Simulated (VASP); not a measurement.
Al: phonons with r2SCAN

Crystal: Al.

```
Al
1.0
     0.00000   -3.18874    0.00000
    -3.18874    0.00000    0.00000
     0.00000    0.00000   -3.18874
Al
2
Cartesian
  -1.5944 -1.5944 -1.5944
  0.0000 0.0000 0.0000
```

This isn't the form of Al at room conditions, which is fcc.

- Program: VASP 6.6.1
- Task: phonons
- Functional: r2SCAN
- Potentials or basis: VASP PAW PBE potentials, release 64 (Al)
- Cutoff: 520 eV
- k mesh: 18 × 18 × 18
- Occupations: gaussian, width 0.15 eV
- Spin: no spin polarisation
- Dipole correction: no
- Further INCAR settings: ALGO = Normal; EDIFF = 1e-08; IBRION = 6; POTIM = 0.015; NSW = 1

```yaml
Highest_phonon_frequency_at_Γ: 306 cm⁻¹
```

Phonon frequencies in cm⁻¹ (negative: imaginary):
```tsv
q point	frequencies
(0.000, 0.000, 0.000)	0 0 0 306 306 306
```

It took 11 min on 1 thread of Oxide Virtual Turin-like Processor, on a shared host, peak memory 0.27 GiB.
